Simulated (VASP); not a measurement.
# BaZrO3 (Pm-3m) in VASP: single point with PBE

Aim: the single point of BaZrO3 with PBE.

Everything below comes from runs of VASP 6.6.1. Logs are shortened: lines on timing, memory, paths and dates and some standing lists are left out, and cuts for length are marked.

## Step 1: The cell of the first run

It takes space group Pm-3m (No. 221, cubic). The conventional cell has a = 4.227 Å, b = 4.227 Å, c = 4.227 Å, α = 90.00°, β = 90.00°, γ = 90.00°. Ba (site symmetry m-3m) has 12 O at 2.99 Å and 8 Zr at 3.66 Å within 3.9 Å. Zr (site symmetry m-3m) has 6 O at 2.11 Å within 2.8 Å. Within 2.8 Å of O (site symmetry 4/mmm) lie 2 Zr at 2.11 Å.

## Step 2: Single point, PBE

The input, INCAR:

```
ALGO = Normal ; EDIFF = 1E-6
ENCUT = 600 ; GGA = PE
GGA_COMPAT = F ; ISIF = 2
ISMEAR = 0 ; LASPH = T
LCHARG = T ; LELF = T
LREAL = F ; LVHAR = T
LWAVE = F ; NBANDS = 28
NELM = 120 ; PREC = Accurate
SIGMA = 0.02
```

The input, KPOINTS:

```
k-points
0
Gamma
  6 6 6
```

The input, POSCAR:

```
BaZrO3
1.0
    4.2271119824      0.0000000000      0.0000000000
    0.0000000000      4.2271119824      0.0000000000
    0.0000000000      0.0000000000      4.2271119824
Ba Zr O
1 1 3
Direct
    0.0000000000      0.0000000000      0.0000000000
    0.5000000000      0.5000000000      0.5000000000
    0.5000000000      0.5000000000      0.0000000000
    0.0000000000      0.5000000000      0.5000000000
    0.5000000000      0.0000000000      0.5000000000
```

Potentials or basis: VASP PAW PBE potentials, release 64 (Ba_sv, Zr_sv, O).

On the command line:

```console
> cat potpaw_PBE.64/Ba_sv/POTCAR potpaw_PBE.64/Zr_sv/POTCAR potpaw_PBE.64/O/POTCAR > POTCAR
> mpirun -np 1 vasp_std > vasp.out
```

OUTCAR:

```text
EDIFF = 1E-6
   ENCUT = 600
   GGA = PE
   ISIF = 2
   ISMEAR = 0
   LASPH = T
   LREAL = F
   NELM = 120
   PREC = Accurate

 ion  position               nearest neighbor table
   1  0.000  0.000  0.000-   3 2.99   4 2.99   5 2.99   4 2.99   5 2.99   3 2.99   4 2.99   4 2.99
                             3 2.99   5 2.99   5 2.99   3 2.99   2 3.66   2 3.66   2 3.66   2 3.66
   2  0.500  0.500  0.500-   3 2.11   4 2.11   5 2.11   3 2.11   5 2.11   4 2.11   1 3.66   1 3.66
                             1 3.66   1 3.66   1 3.66   1 3.66   1 3.66   1 3.66
   3  0.500  0.500  0.000-   2 2.11   2 2.11   1 2.99   1 2.99   1 2.99   1 2.99
   4  0.000  0.500  0.500-   2 2.11   2 2.11   1 2.99   1 2.99   1 2.99   1 2.99
   5  0.500  0.000  0.500-   2 2.11   2 2.11   1 2.99   1 2.99   1 2.99   1 2.99

  LATTYP: Found a simple cubic cell.
 ALAT       =     4.2271119824

  Lattice vectors:

 A1 = (   4.2271119824,   0.0000000000,   0.0000000000)
 A2 = (   0.0000000000,   4.2271119824,   0.0000000000)
 A3 = (   0.0000000000,   0.0000000000,   4.2271119824)

Analysis of symmetry for initial positions (statically):
=====================================================================
 Subroutine PRICEL returns:
 Original cell was already a primitive cell.

 Routine SETGRP: Setting up the symmetry group for a
 simple cubic supercell.

 Subroutine GETGRP returns: Found 48 space group operations
 (whereof 48 operations were pure point group operations)
 out of a pool of 48 trial point group operations.

The static configuration has the point symmetry O_h .

Analysis of symmetry for dynamics (positions and initial velocities):
=====================================================================
 Subroutine PRICEL returns:
 Original cell was already a primitive cell.

 Routine SETGRP: Setting up the symmetry group for a
 simple cubic supercell.

 Subroutine GETGRP returns: Found 48 space group operations
 (whereof 48 operations were pure point group operations)
 out of a pool of 48 trial point group operations.

The dynamic configuration has the point symmetry O_h .

 Subroutine INISYM returns: Found 48 space group operations
 (whereof 48 operations are pure point group operations),
 and found     1 'primitive' translations

----------------------------------------------------------------------------------------

                                     Primitive cell

  volume of cell :      75.5320

  direct lattice vectors                    reciprocal lattice vectors
     4.227111982  0.000000000  0.000000000     0.236568135  0.000000000  0.000000000
     0.000000000  4.227111982  0.000000000     0.000000000  0.236568135  0.000000000
     0.000000000  0.000000000  4.227111982     0.000000000  0.000000000  0.236568135

  length of vectors
     4.227111982  4.227111982  4.227111982     0.236568135  0.236568135  0.236568135

  position of ions in fractional coordinates (direct lattice)
     0.000000000  0.000000000  0.000000000
     0.500000000  0.500000000  0.500000000
     0.500000000  0.500000000  0.000000000
     0.000000000  0.500000000  0.500000000
     0.500000000  0.000000000  0.500000000

  ion indices of the primitive-cell ions
   primitive index   ion index
                 1           1
                 2           2
                 3           3
                 4           4
                 5           5

----------------------------------------------------------------------------------------

 KPOINTS: k-points

Automatic generation of k-mesh.
 Grid dimensions read from file:
 generate k-points for:    6    6    6

 Generating k-lattice:

  Cartesian coordinates                     Fractional coordinates (reciprocal lattice)
     0.039428023  0.000000000  0.000000000     0.166666667  0.000000000  0.000000000
     0.000000000  0.039428023  0.000000000     0.000000000  0.166666667  0.000000000
     0.000000000  0.000000000  0.039428023     0.000000000  0.000000000  0.166666667

  Length of vectors
     0.039428023  0.039428023  0.039428023

  Shift w.r.t. Gamma in fractional coordinates (k-lattice)
     0.000000000  0.000000000  0.000000000

 Subroutine IBZKPT returns following result:
 ===========================================

 Found     20 irreducible k-points:

 Following reciprocal coordinates:
            Coordinates               Weight
  0.000000  0.000000  0.000000      1.000000
  0.166667  0.000000  0.000000      6.000000
  0.333333  0.000000  0.000000      6.000000
  0.500000  0.000000  0.000000      3.000000
  0.166667  0.166667  0.000000     12.000000
  0.333333  0.166667  0.000000     24.000000
[... 12 lines left out ...]
  0.500000  0.500000  0.333333      6.000000
  0.500000  0.500000  0.500000      1.000000
   k-points           NKPTS =     20   k-points in BZ     NKDIM =     20   number of bands    NBANDS=     28
   number of dos      NEDOS =    301   number of ions     NIONS =      5
   total plane-waves  NPLWV =  46656
   dimension x,y,z NGX =    36 NGY =   36 NGZ =   36
   dimension x,y,z NGXF=    72 NGYF=   72 NGZF=   72
   ions per type =               1   1   3
   NGX,Y,Z   is equivalent  to a cutoff of  14.16, 14.16, 14.16 a.u.
   NGXF,Y,Z  is equivalent  to a cutoff of  28.32, 28.32, 28.32 a.u.
 SYSTEM =  unknown system
   PREC   = accura    normal or accurate (medium, high low for compatibility)
   ISTART =      0    job   : 0-new  1-cont  2-samecut
   ICHARG =      2    charge: 1-file 2-atom 10-const
   ISPIN  =      1    spin polarized calculation?
   LNONCOLLINEAR =      F non collinear calculations
   LSORBIT =      F    spin-orbit coupling
   LASPH  =      T    aspherical Exc in radial PAW
   ENCUT  =  600.0 eV  44.10 Ry    6.64 a.u.   8.44  8.44  8.44*2*pi/ulx,y,z
   NELM   =    120;   NELMIN=  2; NELMDL= -5     # of ELM steps
   EDIFF  = 0.1E-05   stopping-criterion for ELM
   LREAL  =      F    real-space projection
   EDIFFG = 0.1E-04   stopping-criterion for IOM
   NSW    =      0    number of steps for IOM
   IBRION =     -1    ionic relax: 0-MD 1-quasi-New 2-CG
   NFREE  =      0    steps in history (QN), initial steepest desc. (CG)
   ISIF   =      2    stress and relaxation
   ISYM   =      2    0-nonsym 1-usesym 2-fastsym
   POTIM  = 0.5000    time-step for ionic-motion
   TEBEG  =    0.0;   TEEND  =   0.0 temperature during run
   PSTRESS=    0.0 pullay stress
   NELECT =      40.0000    total number of electrons
   NUPDOWN=      -1.0000    fix difference up-down
   EMIN   =  10.00;   EMAX   =-10.00  energy-range for DOS
   EFERMI =   0.00;   METHOD = LEGACY
   ISMEAR =     0;   SIGMA  =   0.02  broadening in eV -4-tet -1-fermi 0-gaus
   EFERMI_NEDOS =   21; number of points for ismear=-14 and -15
   IALGO  =     38    algorithm
   IMIX   =      4    mixing-type and parameters
     AMIX     =   0.40;   BMIX     =  1.00
     AMIX_MAG =   1.60;   BMIX_MAG =  1.00
  volume/ion in A,a.u.               =      15.11       101.94
  Fermi-wavevector in a.u.,A,eV,Ry     =   1.324497  2.502937 23.868606  1.754293
  Thomas-Fermi vector in A             =   2.454028
   LORBIT       =      0    0 simple, 1 ext, 2 COOP (PROOUT), +10 PAW based schemes
   GGA     = PE    functional components
   LHFCALC =     F    Hartree Fock is set to
   AEXX    =    0.0000 exact exchange contribution
   IVDW    =     0    specifies the selected vdW correction
   LEPSILON=     F    determine dielectric tensor
   LRPA    =     F    only Hartree local field effects (RPA)
 non-spin polarized calculation
 Gauss-broadening in eV      SIGMA  =   0.02
  energy-cutoff  :      600.00
  volume of cell :       75.53
 maximum number of plane-waves:      2560
 NGX is ok and might be reduce to    36
   NGX = 17   NGY = 17   NGZ = 17

 number of electron      40.0000022 magnetization

 Free energy of the ion-electron system (eV)
  ---------------------------------------------------
  ext. energy  EPLUGINS =         0.00000000
  ---------------------------------------------------
  free energy    TOTEN  =       -41.73093701 eV

  energy without entropy =      -41.73093701  energy(sigma->0) =      -41.73093701

 E-fermi :   3.8022     XC(G=0): -10.6428

 val. band max:        3.6078416127   @ k =   0.5000   0.5000   0.5000
 cond. band min:       6.7412073938   @ k =   0.0000   0.0000   0.0000
 fundamental gap:      3.1333657811
 Fermi energy:         3.8021823454

 k-point     1 :       0.0000    0.0000    0.0000
  band No.  band energies     occupation
      1     -43.5708      2.00000
      2     -21.7862      2.00000
      3     -21.6982      2.00000
      4     -21.6982      2.00000
      5     -21.6982      2.00000
      6     -12.7189      2.00000
[... 20 lines left out ...]
     27      10.7882      0.00000
     28      10.7882      0.00000

 k-point     2 :       0.1667    0.0000    0.0000
  band No.  band energies     occupation
      1     -43.5700      2.00000
      2     -21.8696      2.00000
      3     -21.6967      2.00000
      4     -21.6967      2.00000
      5     -21.6577      2.00000
      6     -12.7186      2.00000
[... 20 lines left out ...]
     27      10.7887      0.00000
     28      11.6277      0.00000

 k-point     3 :       0.3333    0.0000    0.0000
  band No.  band energies     occupation
      1     -43.5686      2.00000
      2     -21.9929      2.00000
      3     -21.6937      2.00000
      4     -21.6937      2.00000
      5     -21.6162      2.00000
      6     -12.8074      2.00000
[... 20 lines left out ...]
     27      11.0946      0.00000
     28      11.1906      0.00000

 k-point     4 :       0.5000    0.0000    0.0000
  band No.  band energies     occupation
      1     -43.5679      2.00000
      2     -22.0482      2.00000
      3     -21.6922      2.00000
      4     -21.6922      2.00000
      5     -21.5998      2.00000
      6     -12.8602      2.00000
[... 454 lines left out ...]
     27      11.7155      0.00000
     28      12.3858      0.00000

 k-point    19 :       0.5000    0.5000    0.3333
  band No.  band energies     occupation
      1     -43.5629      2.00000
      2     -21.9062      2.00000
      3     -21.9062      2.00000
      4     -21.8518      2.00000
      5     -21.6802      2.00000
      6     -11.8364      2.00000
[... 20 lines left out ...]
     27      11.9700      0.00000
     28      12.7013      0.00000

 k-point    20 :       0.5000    0.5000    0.5000
  band No.  band energies     occupation
      1     -43.5622      2.00000
      2     -21.9042      2.00000
      3     -21.9042      2.00000
      4     -21.9042      2.00000
      5     -21.6722      2.00000
      6     -11.5778      2.00000
[... 20 lines left out ...]
     27      12.5853      0.00000
     28      12.5853      0.00000

------------------------ aborting loop because EDIFF is reached ----------------------------------------

  FORCE on cell =-STRESS in cart. coord.  units (eV):
  Direction    XX          YY          ZZ          XY          YZ          ZX
  --------------------------------------------------------------------------------------
  -------------------------------------------------------------------------------------
  Total        0.3765776      0.3765776      0.3765776     -0.0000000      0.0000000     -0.0000000
  in kB        7.9879228      7.9879228      7.9879228     -0.0000000      0.0000000     -0.0000000
  external PRESSURE =       7.9879228 kB  Pullay stress =       0.0000000 kB

 VOLUME and BASIS-vectors are now :
 -----------------------------------------------------------------------------
  energy-cutoff  :      600.00
  volume of cell :       75.53
      direct lattice vectors                 reciprocal lattice vectors
     4.227111982  0.000000000  0.000000000     0.236568135  0.000000000  0.000000000
     0.000000000  4.227111982  0.000000000     0.000000000  0.236568135  0.000000000
     0.000000000  0.000000000  4.227111982     0.000000000  0.000000000  0.236568135

 POSITION                                       TOTAL-FORCE (eV/Angst)
 -----------------------------------------------------------------------------------
      0.00000      0.00000      0.00000         0.000000      0.000000      0.000000
      2.11356      2.11356      2.11356         0.000000      0.000000      0.000000
      2.11356      2.11356      0.00000         0.000000      0.000000      0.000000
      0.00000      2.11356      2.11356         0.000000      0.000000      0.000000
      2.11356      0.00000      2.11356         0.000000      0.000000      0.000000
 -----------------------------------------------------------------------------------
    total drift:                                0.000000      0.000000      0.000000

  FREE ENERGIE OF THE ION-ELECTRON SYSTEM (eV)
  ---------------------------------------------------
  free  energy   TOTEN  =       -41.7309370054 eV

  energy  without entropy=      -41.7309370054  energy(sigma->0) =      -41.73093701
```

Run time: 59 s. Hardware: 1 thread of Intel Xeon 8481C, shared host; peak memory 0.23 GiB.

Results:

```yaml
Free_energy: -41.7309 eV
Pressure: 0.8 GPa
Band_gap_on_the_k_mesh: 3.13 eV (least direct gap 3.38 eV)
```

Caveat: spin-orbit coupling is left out, which moves the levels of the heavy elements. A k mesh can miss the band edges.
